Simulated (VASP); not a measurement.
The system is Ni.

```
CELL_PARAMETERS angstrom
0.00000 1.75961 1.75961
1.75961 0.00000 1.75961
1.75961 1.75961 0.00000
ATOMIC_POSITIONS crystal
Ni 0.00000 0.00000 0.00000
```

Base run:

* Program: VASP 6.6.1
* Functional: r2SCAN
* Potentials or basis: VASP PAW PBE potentials, release 64 (Ni)
* Cutoff: 520 eV
* k mesh: 18 × 18 × 18
* Occupations: fermi-dirac, width 0.08 eV
* Spin: collinear spin, ferromagnetic start
* Starting moments: [1.5] μB

Its results: pressure -6.5 GPa; net moment 0.74 μB per cell; site moments Ni +0.76 μB.

Problem. The run is repeated on the same cell with these changes: functional from r2SCAN to PBEsol. What comes out?

Solution. Pressure -9.6 GPa; net moment 0.62 μB per cell; site moments Ni +0.62 μB.

Caveats: the cell stands under tension; the PAW data sets were made with another functional, which shifts forces and pressure a little.

Timing: of two timed runs behind this, the shorter took 93 s of wall time and the longer 5.3 min, on one MPI rank of Intel Xeon Platinum 8259CL (Skylake/Cascade Lake). Launch command: `mpirun -np 1 vasp_std > vasp.out`. The hosts were shared, so the times are rough.
